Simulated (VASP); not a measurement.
# ZrO2 (Fm-3m) in VASP: single point with PBE0

Aim: the single point of ZrO2 with PBE0.

All numbers are computed with VASP 6.6.1; they aren't measurements. Logs are shortened: lines on timing, memory, paths and dates and some standing lists are left out, and cuts for length are marked.

**1. The cell of the first run**

Symmetry: Fm-3m, No. 225, cubic system. Conventional cell: a = 5.089 Å, b = 5.089 Å, c = 5.089 Å, α = 90.00°, β = 90.00°, γ = 90.00°. Within 2.9 Å of Zr (site symmetry m-3m) lie 8 O at 2.20 Å. Within 2.9 Å of O (site symmetry -43m) lie 4 Zr at 2.20 Å and 6 O at 2.54 Å.

**2. Single point, PBE0**

File POSCAR:

```
ZrO2
1.0
    0.0000000000      2.5447138353      2.5447138353
    2.5447138353      0.0000000000      2.5447138353
    2.5447138353      2.5447138353      0.0000000000
Zr O
1 2
Direct
    0.0000000000      0.0000000000      0.0000000000
    0.2500000000      0.2500000000      0.2500000000
    0.7500000000      0.7500000000      0.7500000000
```

File INCAR.step1:

```
SYSTEM = ZrO2
PREC = Accurate ; ENCUT = 520
EDIFF = 1E-5 ; ISMEAR = 0
SIGMA = 0.01 ; LREAL = .False.
LASPH = .True. ; NELM = 120
ALGO = Normal ; ISIF = 2
LWAVE = .True. ; LCHARG = .False.
NBANDS = 19 ; GGA = PE
GGA_COMPAT = .False.
```

File INCAR.step2:

```
SYSTEM = ZrO2
PREC = Accurate ; ENCUT = 520
EDIFF = 1E-6 ; ISMEAR = 0
SIGMA = 0.01 ; LREAL = .False.
LASPH = .True. ; NELM = 120
ALGO = Normal ; ISIF = 2
LWAVE = .False. ; LCHARG = .False.
GGA = PE ; LHFCALC = .True.
AEXX = 0.25 ; PRECFOCK = Normal
NBANDS = 19 ; ISTART = 1
GGA_COMPAT = .False.
```

File KPOINTS:

```
Automatic mesh
0
Gamma
  6 6 6
  0 0 0
```

Potentials or basis: VASP PAW PBE potentials, release 64 (Zr_sv, O).

Run with:

```sh
$ cat potpaw_PBE.64/Zr_sv/POTCAR potpaw_PBE.64/O/POTCAR > POTCAR
$ cp INCAR.step1 INCAR
$ mpirun -np 1 vasp_std > vasp.out
$ cp INCAR.step2 INCAR
$ mpirun -np 1 vasp_std > vasp.out
```

OUTCAR:

```text
SYSTEM = ZrO2
   PREC = Accurate
   ENCUT = 520
   EDIFF = 1E-6
   ISMEAR = 0
   LREAL = .False.
   LASPH = .True.
   NELM = 120
   ISIF = 2
   GGA = PE
   LHFCALC = .True.
   AEXX = 0.25
   PRECFOCK = Normal
   ISTART = 1

 ion  position               nearest neighbor table
   1  0.000  0.000  0.000-   2 2.20   3 2.20   3 2.20   3 2.20   3 2.20   2 2.20   2 2.20   2 2.20

   2  0.250  0.250  0.250-   1 2.20   1 2.20   1 2.20   1 2.20
   3  0.750  0.750  0.750-   1 2.20   1 2.20   1 2.20   1 2.20

  LATTYP: Found a face centered cubic cell.
 ALAT       =     5.0894276706

  Lattice vectors:

 A1 = (   0.0000000000,   2.5447138353,   2.5447138353)
 A2 = (   2.5447138353,   0.0000000000,   2.5447138353)
 A3 = (   2.5447138353,   2.5447138353,   0.0000000000)

Analysis of symmetry for initial positions (statically):
=====================================================================
 Subroutine PRICEL returns:
 Original cell was already a primitive cell.

 Routine SETGRP: Setting up the symmetry group for a
 face centered cubic supercell.

 Subroutine GETGRP returns: Found 48 space group operations
 (whereof 48 operations were pure point group operations)
 out of a pool of 48 trial point group operations.

The static configuration has the point symmetry O_h .

Analysis of symmetry for dynamics (positions and initial velocities):
=====================================================================
 Subroutine PRICEL returns:
 Original cell was already a primitive cell.

 Routine SETGRP: Setting up the symmetry group for a
 face centered cubic supercell.

 Subroutine GETGRP returns: Found 48 space group operations
 (whereof 48 operations were pure point group operations)
 out of a pool of 48 trial point group operations.

The dynamic configuration has the point symmetry O_h .

 Subroutine INISYM returns: Found 48 space group operations
 (whereof 48 operations are pure point group operations),
 and found     1 'primitive' translations

----------------------------------------------------------------------------------------

                                     Primitive cell

  volume of cell :      32.9569

  direct lattice vectors                    reciprocal lattice vectors
     0.000000000  2.544713835  2.544713835    -0.196485747  0.196485747  0.196485747
     2.544713835  0.000000000  2.544713835     0.196485747 -0.196485747  0.196485747
     2.544713835  2.544713835  0.000000000     0.196485747  0.196485747 -0.196485747

  length of vectors
     3.598768818  3.598768818  3.598768818     0.340323298  0.340323298  0.340323298

  position of ions in fractional coordinates (direct lattice)
     0.000000000  0.000000000  0.000000000
     0.250000000  0.250000000  0.250000000
     0.750000000  0.750000000  0.750000000

  ion indices of the primitive-cell ions
   primitive index   ion index
                 1           1
                 2           2
                 3           3

----------------------------------------------------------------------------------------

 KPOINTS: Automatic mesh

Automatic generation of k-mesh.
 Grid dimensions read from file:
 generate k-points for:    6    6    6

 Generating k-lattice:

  Cartesian coordinates                     Fractional coordinates (reciprocal lattice)
    -0.032747625  0.032747625  0.032747625     0.166666667  0.000000000  0.000000000
     0.032747625 -0.032747625  0.032747625     0.000000000  0.166666667  0.000000000
     0.032747625  0.032747625 -0.032747625     0.000000000  0.000000000  0.166666667

  Length of vectors
     0.056720550  0.056720550  0.056720550

  Shift w.r.t. Gamma in fractional coordinates (k-lattice)
     0.000000000  0.000000000  0.000000000

 Subroutine IBZKPT returns following result:
 ===========================================

 Found     16 irreducible k-points:

 Following reciprocal coordinates:
            Coordinates               Weight
  0.000000  0.000000  0.000000      1.000000
  0.166667  0.000000  0.000000      8.000000
  0.333333  0.000000  0.000000      8.000000
  0.500000  0.000000  0.000000      4.000000
  0.166667  0.166667  0.000000      6.000000
  0.333333  0.166667  0.000000     24.000000
[... 8 lines left out ...]
 -0.333333  0.333333  0.166667     24.000000
 -0.333333  0.500000  0.166667     12.000000
   k-points           NKPTS =     16   k-points in BZ     NKDIM =    216   number of bands    NBANDS=     19
   number of dos      NEDOS =    301   number of ions     NIONS =      3
   total plane-waves  NPLWV =  21952
   dimension x,y,z NGX =    28 NGY =   28 NGZ =   28
   dimension x,y,z NGXF=    56 NGYF=   56 NGZF=   56
   ions per type =               1   2
   NGX,Y,Z   is equivalent  to a cutoff of  12.93, 12.93, 12.93 a.u.
   NGXF,Y,Z  is equivalent  to a cutoff of  25.87, 25.87, 25.87 a.u.
 SYSTEM =  ZrO2
   PREC   = accura    normal or accurate (medium, high low for compatibility)
   ISTART =      1    job   : 0-new  1-cont  2-samecut
   ICHARG =      0    charge: 1-file 2-atom 10-const
   ISPIN  =      1    spin polarized calculation?
   LNONCOLLINEAR =      F non collinear calculations
   LSORBIT =      F    spin-orbit coupling
   LASPH  =      T    aspherical Exc in radial PAW
   ENCUT  =  520.0 eV  38.22 Ry    6.18 a.u.   6.69  6.69  6.69*2*pi/ulx,y,z
   NELM   =    120;   NELMIN=  2; NELMDL=  0     # of ELM steps
   EDIFF  = 0.1E-05   stopping-criterion for ELM
   LREAL  =      F    real-space projection
   EDIFFG = 0.1E-04   stopping-criterion for IOM
   NSW    =      0    number of steps for IOM
   IBRION =     -1    ionic relax: 0-MD 1-quasi-New 2-CG
   NFREE  =      0    steps in history (QN), initial steepest desc. (CG)
   ISIF   =      2    stress and relaxation
   ISYM   =      3    0-nonsym 1-usesym 2-fastsym
   POTIM  = 0.5000    time-step for ionic-motion
   TEBEG  =    0.0;   TEEND  =   0.0 temperature during run
   PSTRESS=    0.0 pullay stress
   NELECT =      24.0000    total number of electrons
   NUPDOWN=      -1.0000    fix difference up-down
   EMIN   =  10.00;   EMAX   =-10.00  energy-range for DOS
   EFERMI =   0.00;   METHOD = LEGACY
   ISMEAR =     0;   SIGMA  =   0.01  broadening in eV -4-tet -1-fermi 0-gaus
   EFERMI_NEDOS =   21; number of points for ismear=-14 and -15
   IALGO  =     38    algorithm
   IMIX   =      1    mixing-type and parameters
     AMIX     =   0.40;   BMIX     =  1.00
     AMIX_MAG =   1.60;   BMIX_MAG =  1.00
  volume/ion in A,a.u.               =      10.99        74.13
  Fermi-wavevector in a.u.,A,eV,Ry     =   1.472865  2.783311 29.515547  2.169332
  Thomas-Fermi vector in A             =   2.587828
   LORBIT       =      0    0 simple, 1 ext, 2 COOP (PROOUT), +10 PAW based schemes
   GGA     = PE    functional components
   LHFCALC =     T    Hartree Fock is set to
   PRECFOCK=normal    Normal, Fast or Accurate (Low or Medium for compatibility)
   ENCUT4O =  -1.0   cutoff for four orbital integrals eV
   NKREDX  =     1    reduce k-point grid by
   NKREDY  =     1    reduce k-point grid by
   NKREDZ  =     1    reduce k-point grid by
   AEXX    =    0.2500 exact exchange contribution
   HFSCREEN=    0.0000 screening length (either q_TF or 0.3 A-1)
   HFSCREENC=   0.0000 screening length for correlation (either q_TF or 0.3 A-1)
   ENCUTFOCK=  -1.0 apply spherical cutoff to Coloumb kernel
   IVDW    =     0    specifies the selected vdW correction
   LEPSILON=     F    determine dielectric tensor
   LRPA    =     F    only Hartree local field effects (RPA)
 non-spin polarized calculation
 Gauss-broadening in eV      SIGMA  =   0.01
  energy-cutoff  :      520.00
  volume of cell :       32.96
 maximum number of plane-waves:       911
  NGX = 24; NGY = 24; NGZ = 24

 number of electron      23.9999991 magnetization

 Free energy of the ion-electron system (eV)
  ---------------------------------------------------
  ext. energy  EPLUGINS =         0.00000000
  ---------------------------------------------------
  free energy    TOTEN  =       -36.71534398 eV

  energy without entropy =      -36.71534398  energy(sigma->0) =      -36.71534398

 E-fermi :   5.9111     XC(G=0):  -9.2577

 val. band max:        5.8522696584   @ k =   0.5000   0.5000   0.0000
 cond. band min:      11.5799950194   @ k =   0.0000   0.0000   0.0000
 fundamental gap:      5.7277253610
 Fermi energy:         5.9110886730

 k-point     1 :       0.0000    0.0000    0.0000
  band No.  band energies     occupation
      1     -45.1542      2.00000
      2     -21.5386      2.00000
      3     -21.5386      2.00000
      4     -21.5386      2.00000
      5     -14.0844      2.00000
      6     -11.3652      2.00000
[... 11 lines left out ...]
     18      17.9611      0.00000
     19      22.6798      0.00000

 k-point     2 :       0.1667    0.0000    0.0000
  band No.  band energies     occupation
      1     -45.1412      2.00000
      2     -21.7664      2.00000
      3     -21.5599      2.00000
      4     -21.5599      2.00000
      5     -13.6750      2.00000
      6     -11.6324      2.00000
[... 11 lines left out ...]
     18      17.5346      0.00000
     19      22.2207      0.00000

 k-point     3 :       0.3333    0.0000    0.0000
  band No.  band energies     occupation
      1     -45.1150      2.00000
      2     -22.1716      2.00000
      3     -21.6023      2.00000
      4     -21.6023      2.00000
      5     -13.1009      2.00000
      6     -11.8455      2.00000
[... 11 lines left out ...]
     18      17.8056      0.00000
     19      21.7484      0.00000

 k-point     4 :       0.5000    0.0000    0.0000
  band No.  band energies     occupation
      1     -45.1019      2.00000
      2     -22.3549      2.00000
      3     -21.6233      2.00000
      4     -21.6233      2.00000
      5     -13.0645      2.00000
      6     -11.6625      2.00000
[... 231 lines left out ...]
     18      19.1894      0.00000
     19      23.2590      0.00000

 k-point    15 :      -0.3333    0.3333    0.1667
  band No.  band energies     occupation
      1     -45.0889      2.00000
      2     -22.1804      2.00000
      3     -21.9884      2.00000
      4     -21.7040      2.00000
      5     -12.3934      2.00000
      6     -12.0480      2.00000
[... 11 lines left out ...]
     18      19.7692      0.00000
     19      23.6621      0.00000

 k-point    16 :      -0.3333    0.5000    0.1667
  band No.  band energies     occupation
      1     -45.0845      2.00000
      2     -22.2651      2.00000
      3     -21.9292      2.00000
      4     -21.7502      2.00000
      5     -12.4083      2.00000
      6     -11.9469      2.00000
[... 11 lines left out ...]
     18      20.9219      0.00000
     19      23.3464      0.00000

------------------------ aborting loop because EDIFF is reached ----------------------------------------

  FORCE on cell =-STRESS in cart. coord.  units (eV):
  Direction    XX          YY          ZZ          XY          YZ          ZX
  --------------------------------------------------------------------------------------
  -------------------------------------------------------------------------------------
  Total       -0.5051839     -0.5051839     -0.5051839      0.0000000     -0.0000000      0.0000000
  in kB      -24.5591422    -24.5591422    -24.5591422      0.0000000     -0.0000000      0.0000000
  external PRESSURE =     -24.5591422 kB  Pullay stress =       0.0000000 kB

 VOLUME and BASIS-vectors are now :
 -----------------------------------------------------------------------------
  energy-cutoff  :      520.00
  volume of cell :       32.96
      direct lattice vectors                 reciprocal lattice vectors
     0.000000000  2.544713835  2.544713835    -0.196485747  0.196485747  0.196485747
     2.544713835  0.000000000  2.544713835     0.196485747 -0.196485747  0.196485747
     2.544713835  2.544713835  0.000000000     0.196485747  0.196485747 -0.196485747

 POSITION                                       TOTAL-FORCE (eV/Angst)
 -----------------------------------------------------------------------------------
      0.00000      0.00000      0.00000         0.000000     -0.000000      0.000000
      1.27236      1.27236      1.27236        -0.000000     -0.000000     -0.000000
      3.81707      3.81707      3.81707         0.000000      0.000000      0.000000
 -----------------------------------------------------------------------------------
    total drift:                                0.000000      0.000000      0.000000

  FREE ENERGIE OF THE ION-ELECTRON SYSTEM (eV)
  ---------------------------------------------------
  free  energy   TOTEN  =       -36.7153439817 eV

  energy  without entropy=      -36.7153439817  energy(sigma->0) =      -36.71534398
```

Wall time 58 min (1 thread of AMD EPYC 9755, shared host); peak memory 0.15 GiB.

Results:

```yaml
Free_energy: -36.7153 eV
Pressure: -2.5 GPa
Band_gap_on_the_k_mesh: 5.73 eV (least direct gap 6.13 eV)
```

Caveat: the PAW data sets were made with another functional, which shifts forces and pressure a little.
